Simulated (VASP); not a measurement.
# CdF2 (Fm-3m) in VASP: notebook

Runs on CdF2. Level: LDA. Tasks: single point, relaxation of cell and atoms.

All numbers are computed with VASP 6.6.1; they aren't measurements. Logs are shortened: lines on timing, memory, paths and dates and some standing lists are left out, and cuts for length are marked.

## Step 1: The cell of the first run

It takes space group Fm-3m (No. 225, cubic). The conventional cell has a = 5.297 Å, b = 5.297 Å, c = 5.297 Å, α = 90.00°, β = 90.00°, γ = 90.00°. Cd (site symmetry m-3m) has 8 F at 2.29 Å within 3.0 Å. Within 3.0 Å of F (site symmetry -43m) lie 4 Cd at 2.29 Å and 6 F at 2.65 Å.

## Step 2: Single point, LDA

Contents of INCAR:

```
PREC = Accurate ; ENCUT = 600
EDIFF = 1E-6 ; ISMEAR = 0
SIGMA = 0.01 ; LREAL = F
LASPH = T ; NELM = 120
ALGO = Normal ; ISIF = 2
LWAVE = F ; LCHARG = F
NBANDS = 20 ; GGA_COMPAT = F
```

Contents of KPOINTS:

```
regular mesh
0
Gamma
  6 6 6
```

Contents of POSCAR:

```
CdF2
1.0
    0.0000000000      2.6485462210      2.6485462210
    2.6485462210      0.0000000000      2.6485462210
    2.6485462210      2.6485462210      0.0000000000
Cd F
1 2
Direct
    0.0000000000      0.0000000000      0.0000000000
    0.2500000000      0.2500000000      0.2500000000
    0.7500000000      0.7500000000      0.7500000000
```

Potentials or basis: VASP PAW LDA potentials, release 64 (Cd, F).

Run with:

```console
$ cat potpaw_LDA.64/Cd/POTCAR potpaw_LDA.64/F/POTCAR > POTCAR
$ mpirun -np 1 vasp_std > vasp.out
```

OUTCAR:

```text
PREC = Accurate
   ENCUT = 600
   EDIFF = 1E-6
   ISMEAR = 0
   LREAL = F
   LASPH = T
   NELM = 120
   ISIF = 2

 ion  position               nearest neighbor table
   1  0.000  0.000  0.000-   3 2.29   3 2.29   3 2.29   2 2.29   3 2.29   2 2.29   2 2.29   2 2.29

   2  0.250  0.250  0.250-   1 2.29   1 2.29   1 2.29   1 2.29
   3  0.750  0.750  0.750-   1 2.29   1 2.29   1 2.29   1 2.29

  LATTYP: Found a face centered cubic cell.
 ALAT       =     5.2970924420

  Lattice vectors:

 A1 = (   0.0000000000,   2.6485462210,   2.6485462210)
 A2 = (   2.6485462210,   0.0000000000,   2.6485462210)
 A3 = (   2.6485462210,   2.6485462210,   0.0000000000)

Analysis of symmetry for initial positions (statically):
=====================================================================
 Subroutine PRICEL returns:
 Original cell was already a primitive cell.

 Routine SETGRP: Setting up the symmetry group for a
 face centered cubic supercell.

 Subroutine GETGRP returns: Found 48 space group operations
 (whereof 48 operations were pure point group operations)
 out of a pool of 48 trial point group operations.

The static configuration has the point symmetry O_h .

Analysis of symmetry for dynamics (positions and initial velocities):
=====================================================================
 Subroutine PRICEL returns:
 Original cell was already a primitive cell.

 Routine SETGRP: Setting up the symmetry group for a
 face centered cubic supercell.

 Subroutine GETGRP returns: Found 48 space group operations
 (whereof 48 operations were pure point group operations)
 out of a pool of 48 trial point group operations.

The dynamic configuration has the point symmetry O_h .

 Subroutine INISYM returns: Found 48 space group operations
 (whereof 48 operations are pure point group operations),
 and found     1 'primitive' translations

----------------------------------------------------------------------------------------

                                     Primitive cell

  volume of cell :      37.1580

  direct lattice vectors                    reciprocal lattice vectors
     0.000000000  2.648546221  2.648546221    -0.188782811  0.188782811  0.188782811
     2.648546221  0.000000000  2.648546221     0.188782811 -0.188782811  0.188782811
     2.648546221  2.648546221  0.000000000     0.188782811  0.188782811 -0.188782811

  length of vectors
     3.745609986  3.745609986  3.745609986     0.326981420  0.326981420  0.326981420

  position of ions in fractional coordinates (direct lattice)
     0.000000000  0.000000000  0.000000000
     0.250000000  0.250000000  0.250000000
     0.750000000  0.750000000  0.750000000

  ion indices of the primitive-cell ions
   primitive index   ion index
                 1           1
                 2           2
                 3           3

----------------------------------------------------------------------------------------

 KPOINTS: regular mesh

Automatic generation of k-mesh.
 Grid dimensions read from file:
 generate k-points for:    6    6    6

 Generating k-lattice:

  Cartesian coordinates                     Fractional coordinates (reciprocal lattice)
    -0.031463802  0.031463802  0.031463802     0.166666667  0.000000000  0.000000000
     0.031463802 -0.031463802  0.031463802     0.000000000  0.166666667  0.000000000
     0.031463802  0.031463802 -0.031463802     0.000000000  0.000000000  0.166666667

  Length of vectors
     0.054496903  0.054496903  0.054496903

  Shift w.r.t. Gamma in fractional coordinates (k-lattice)
     0.000000000  0.000000000  0.000000000

 Subroutine IBZKPT returns following result:
 ===========================================

 Found     16 irreducible k-points:

 Following reciprocal coordinates:
            Coordinates               Weight
  0.000000  0.000000  0.000000      1.000000
  0.166667  0.000000  0.000000      8.000000
  0.333333  0.000000  0.000000      8.000000
  0.500000  0.000000  0.000000      4.000000
  0.166667  0.166667  0.000000      6.000000
  0.333333  0.166667  0.000000     24.000000
[... 8 lines left out ...]
 -0.333333  0.333333  0.166667     24.000000
 -0.333333  0.500000  0.166667     12.000000
   k-points           NKPTS =     16   k-points in BZ     NKDIM =     16   number of bands    NBANDS=     20
   number of dos      NEDOS =    301   number of ions     NIONS =      3
   total plane-waves  NPLWV =  27000
   dimension x,y,z NGX =    30 NGY =   30 NGZ =   30
   dimension x,y,z NGXF=    60 NGYF=   60 NGZF=   60
   ions per type =               1   2
   NGX,Y,Z   is equivalent  to a cutoff of  13.32, 13.32, 13.32 a.u.
   NGXF,Y,Z  is equivalent  to a cutoff of  26.63, 26.63, 26.63 a.u.
 SYSTEM =  unknown system
   PREC   = accura    normal or accurate (medium, high low for compatibility)
   ISTART =      0    job   : 0-new  1-cont  2-samecut
   ICHARG =      2    charge: 1-file 2-atom 10-const
   ISPIN  =      1    spin polarized calculation?
   LNONCOLLINEAR =      F non collinear calculations
   LSORBIT =      F    spin-orbit coupling
   LASPH  =      T    aspherical Exc in radial PAW
   ENCUT  =  600.0 eV  44.10 Ry    6.64 a.u.   7.48  7.48  7.48*2*pi/ulx,y,z
   NELM   =    120;   NELMIN=  2; NELMDL= -5     # of ELM steps
   EDIFF  = 0.1E-05   stopping-criterion for ELM
   LREAL  =      F    real-space projection
   EDIFFG = 0.1E-04   stopping-criterion for IOM
   NSW    =      0    number of steps for IOM
   IBRION =     -1    ionic relax: 0-MD 1-quasi-New 2-CG
   NFREE  =      0    steps in history (QN), initial steepest desc. (CG)
   ISIF   =      2    stress and relaxation
   ISYM   =      2    0-nonsym 1-usesym 2-fastsym
   POTIM  = 0.5000    time-step for ionic-motion
   TEBEG  =    0.0;   TEEND  =   0.0 temperature during run
   PSTRESS=    0.0 pullay stress
   NELECT =      26.0000    total number of electrons
   NUPDOWN=      -1.0000    fix difference up-down
   EMIN   =  10.00;   EMAX   =-10.00  energy-range for DOS
   EFERMI =   0.00;   METHOD = LEGACY
   ISMEAR =     0;   SIGMA  =   0.01  broadening in eV -4-tet -1-fermi 0-gaus
   EFERMI_NEDOS =   21; number of points for ismear=-14 and -15
   IALGO  =     38    algorithm
   IMIX   =      4    mixing-type and parameters
     AMIX     =   0.40;   BMIX     =  1.00
     AMIX_MAG =   1.60;   BMIX_MAG =  1.00
  volume/ion in A,a.u.               =      12.39        83.58
  Fermi-wavevector in a.u.,A,eV,Ry     =   1.453389  2.746506 28.740106  2.112338
  Thomas-Fermi vector in A             =   2.570661
   LORBIT       =      0    0 simple, 1 ext, 2 COOP (PROOUT), +10 PAW based schemes
   GGA     = CA    functional components
   LHFCALC =     F    Hartree Fock is set to
   AEXX    =    0.0000 exact exchange contribution
   IVDW    =     0    specifies the selected vdW correction
   LEPSILON=     F    determine dielectric tensor
   LRPA    =     F    only Hartree local field effects (RPA)
 non-spin polarized calculation
 Gauss-broadening in eV      SIGMA  =   0.01
  energy-cutoff  :      600.00
  volume of cell :       37.16
 maximum number of plane-waves:      1258
 NGX is ok and might be reduce to    30

 number of electron      26.0000013 magnetization

 Free energy of the ion-electron system (eV)
  ---------------------------------------------------
  ext. energy  EPLUGINS =         0.00000000
  ---------------------------------------------------
  free energy    TOTEN  =       -12.73803406 eV

  energy without entropy =      -12.73803406  energy(sigma->0) =      -12.73803406

 E-fermi :  -1.1289     XC(G=0): -11.4053

 val. band max:       -1.2714373165   @ k =  -0.3333   0.5000   0.1667
 cond. band min:       1.7274900198   @ k =   0.0000   0.0000   0.0000
 fundamental gap:      2.9989273363
 Fermi energy:        -1.1289338788

 k-point     1 :       0.0000    0.0000    0.0000
  band No.  band energies     occupation
      1     -22.0078      2.00000
      2     -20.6657      2.00000
      3      -7.0904      2.00000
      4      -7.0904      2.00000
      5      -7.0904      2.00000
      6      -5.5689      2.00000
[... 12 lines left out ...]
     19      18.6481      0.00000
     20      18.6481      0.00000

 k-point     2 :       0.1667    0.0000    0.0000
  band No.  band energies     occupation
      1     -21.9028      2.00000
      2     -20.7616      2.00000
      3      -6.9731      2.00000
      4      -6.9731      2.00000
      5      -6.7523      2.00000
      6      -5.6085      2.00000
[... 12 lines left out ...]
     19      18.0267      0.00000
     20      18.0267      0.00000

 k-point     3 :       0.3333    0.0000    0.0000
  band No.  band energies     occupation
      1     -21.6384      2.00000
      2     -21.0004      2.00000
      3      -6.7585      2.00000
      4      -6.7585      2.00000
      5      -5.9127      2.00000
      6      -5.5884      2.00000
[... 12 lines left out ...]
     19      17.2212      0.00000
     20      18.1325      0.00000

 k-point     4 :       0.5000    0.0000    0.0000
  band No.  band energies     occupation
      1     -21.3608      2.00000
      2     -21.2616      2.00000
      3      -6.6792      2.00000
      4      -6.6792      2.00000
      5      -5.4859      2.00000
      6      -5.4859      2.00000
[... 12 lines left out ...]
     19      16.8997      0.00000
     20      17.5282      0.00000

 k-point     5 :       0.1667    0.1667    0.0000
  band No.  band energies     occupation
      1     -21.8720      2.00000
      2     -20.7863      2.00000
      3      -6.9170      2.00000
      4      -6.9170      2.00000
      5      -6.6548      2.00000
      6      -5.7836      2.00000
[... 12 lines left out ...]
     19      18.8896      0.00000
     20      19.3539      0.00000
[... 169 lines left out ...]
      6      -5.4260      2.00000
[... 12 lines left out ...]
     19      18.4367      0.00000
     20      20.0330      0.00000

 k-point    14 :       0.5000    0.3333    0.1667
  band No.  band energies     occupation
      1     -21.4934      2.00000
      2     -21.1039      2.00000
      3      -6.5876      2.00000
      4      -6.3639      2.00000
      5      -6.1103      2.00000
      6      -5.5998      2.00000
[... 12 lines left out ...]
     19      18.1017      0.00000
     20      20.3338      0.00000

 k-point    15 :      -0.3333    0.3333    0.1667
  band No.  band energies     occupation
      1     -21.3016      2.00000
      2     -21.2766      2.00000
      3      -6.5381      2.00000
      4      -6.2459      2.00000
      5      -5.8838      2.00000
      6      -5.7004      2.00000
[... 12 lines left out ...]
     19      17.6890      0.00000
     20      20.6094      0.00000

 k-point    16 :      -0.3333    0.5000    0.1667
  band No.  band energies     occupation
      1     -21.3579      2.00000
      2     -21.2035      2.00000
      3      -6.6861      2.00000
      4      -5.9062      2.00000
      5      -5.8523      2.00000
      6      -5.8447      2.00000
[... 12 lines left out ...]
     19      19.0366      0.00000
     20      19.5818      0.00000

------------------------ aborting loop because EDIFF is reached ----------------------------------------

  FORCE on cell =-STRESS in cart. coord.  units (eV):
  Direction    XX          YY          ZZ          XY          YZ          ZX
  --------------------------------------------------------------------------------------
  -------------------------------------------------------------------------------------
  Total        0.2518714      0.2518714      0.2518714     -0.0000000      0.0000000     -0.0000000
  in kB       10.8601719     10.8601719     10.8601719     -0.0000000      0.0000000     -0.0000000
  external PRESSURE =      10.8601719 kB  Pullay stress =       0.0000000 kB

 VOLUME and BASIS-vectors are now :
 -----------------------------------------------------------------------------
  energy-cutoff  :      600.00
  volume of cell :       37.16
      direct lattice vectors                 reciprocal lattice vectors
     0.000000000  2.648546221  2.648546221    -0.188782811  0.188782811  0.188782811
     2.648546221  0.000000000  2.648546221     0.188782811 -0.188782811  0.188782811
     2.648546221  2.648546221  0.000000000     0.188782811  0.188782811 -0.188782811

 POSITION                                       TOTAL-FORCE (eV/Angst)
 -----------------------------------------------------------------------------------
      0.00000      0.00000      0.00000        -0.000000     -0.000000      0.000000
      1.32427      1.32427      1.32427        -0.000000      0.000000      0.000000
      3.97282      3.97282      3.97282         0.000000     -0.000000     -0.000000
 -----------------------------------------------------------------------------------
    total drift:                                0.000000     -0.000000      0.000000

  FREE ENERGIE OF THE ION-ELECTRON SYSTEM (eV)
  ---------------------------------------------------
  free  energy   TOTEN  =       -12.7380340628 eV

  energy  without entropy=      -12.7380340628  energy(sigma->0) =      -12.73803406
```

Wall time 16 s (1 thread of Intel Xeon 8481C, shared host); peak memory 0.15 GiB.

Results:

| Property | Result |
| --- | --- |
| Free energy | -12.7380 eV |
| Pressure | 1.1 GPa |
| Band gap on the k mesh | 3.00 eV (least direct gap 3.39 eV) |

Levels at points of the mesh, in eV from the valence-band top:
| k point | band 10 | band 11 | band 12 | band 13 | band 14 | band 15 | band 16 | band 17 |
| --- | --- | --- | --- | --- | --- | --- | --- | --- |
| (0.00, 0.00, 0.00) | -1.13 | -0.39 | -0.39 | -0.39 | 3.00 | 12.56 | 12.56 | 12.56 |
| (0.50, 0.00, 0.00) | -2.09 | -2.09 | -0.33 | -0.33 | 7.36 | 8.97 | 14.60 | 14.60 |
| (0.50, 0.50, 0.00) | -3.15 | -0.60 | -0.08 | -0.08 | 8.19 | 9.64 | 11.57 | 14.41 |

A k mesh can miss the band edges. A hybrid or GW would open this gap; LDA tends to underestimate it.

## Step 3: Relaxation of cell and atoms, LDA

This run uses another cell than the first one, of 13.03 Å³/atom.

Contents of INCAR:

```
SYSTEM = CdF2
ALGO     = Normal         ! electronic algorithm
EDIFF    = 1E-7           ! SCF threshold, eV
EDIFFG   = -0.03          ! ionic threshold
ENCUT    = 600            ! plane-wave cutoff, eV
GGA      = CA             ! functional
GGA_COMPAT= .FALSE.      
IBRION   = 2              ! ionic algorithm
ISIF     = 3              ! what is computed and relaxed
ISMEAR   = 0              ! smearing method
LASPH    = .TRUE.         ! aspherical terms in the spheres
LCHARG   = .FALSE.        ! write CHGCAR
LREAL    = .FALSE.        ! projectors in reciprocal space
LWAVE    = .FALSE.        ! write WAVECAR
NELM     = 120            ! most SCF steps
NELMIN   = 4            
NSW      = 80             ! ionic steps
PREC     = Accurate       ! precision mode
SIGMA    = 0.01           ! smearing width, eV
```

Contents of KPOINTS:

```
k-points
0
G
  6 6 6
  0 0 0
```

Contents of POSCAR:

```
CdF2
1.0
    0.0000000000      2.6940000000      2.6940000000
    2.6940000000      0.0000000000      2.6940000000
    2.6940000000      2.6940000000      0.0000000000
Cd F
1 2
Direct
    0.0000000000      0.0000000000      0.0000000000
    0.2500000000      0.2500000000      0.2500000000
    0.7500000000      0.7500000000      0.7500000000
```

Potentials or basis: VASP PAW LDA potentials, release 64 (Cd, F).

Run with:

```console
$ cat potpaw_LDA.64/Cd/POTCAR potpaw_LDA.64/F/POTCAR > POTCAR
$ mpirun -np 1 vasp_std > vasp.out
```

Wall time 40 s (1 thread of Intel Xeon (Emerald Rapids), shared host); peak memory 0.16 GiB.

The run converged. Its results:

```yaml
Free_energy: -12.7456 eV
Relaxed_volume: 12.48 Å³/atom
Relaxed_cell: a = 3.756 Å, b = 3.756 Å, c = 3.756 Å, α = 60.00°, β = 60.00°, γ = 60.00°
Space_group_after_relaxing_to_0.1_Å: Fm-3m (No. 225)
Energy_gained_by_relaxing: 8.8 meV/atom
Ionic_steps: 3
Pressure_after_relaxing: 0.0 GPa
Band_gap_on_the_k_mesh: 2.97 eV (least direct gap 3.37 eV)
```

The path:
| step | energy change (eV) | largest force (eV/Å) | pressure (GPa) | volume (Å³) |
| --- | --- | --- | --- | --- |
| 1 | 0.0000 | 0.0000 | -4.92 | 39.10 |
| 2 | -0.0228 | 0.0000 | 2.05 | 36.88 |
| 3 | -0.0265 | 0.0000 | 0.00 | 37.45 |

Final structure:
```cif
data_structure
_symmetry_space_group_name_H-M 'P 1'
_symmetry_Int_Tables_number 1
_cell_length_a 3.7556
_cell_length_b 3.7556
_cell_length_c 3.7556
_cell_angle_alpha 60.000
_cell_angle_beta 60.000
_cell_angle_gamma 60.000
_cell_volume 37.45
loop_
_atom_site_label
_atom_site_type_symbol
_atom_site_fract_x
_atom_site_fract_y
_atom_site_fract_z
_atom_site_occupancy
Cd1 Cd 0.00000 0.00000 0.00000 1
F1 F 0.25000 0.25000 0.25000 1
F2 F 0.75000 0.75000 0.75000 1
```

Levels at points of the mesh, in eV from the valence-band top:
```
           k point  band 11  band 12  band 13  band 14  band 15  band 16
(0.00, 0.00, 0.00)    -0.40    -0.40    -0.40     2.97    12.52    12.52
(0.50, 0.00, 0.00)    -2.05    -0.33    -0.33     7.30     8.95    14.53
(0.50, 0.50, 0.00)    -0.59    -0.08    -0.08     8.12     9.60    11.55
```
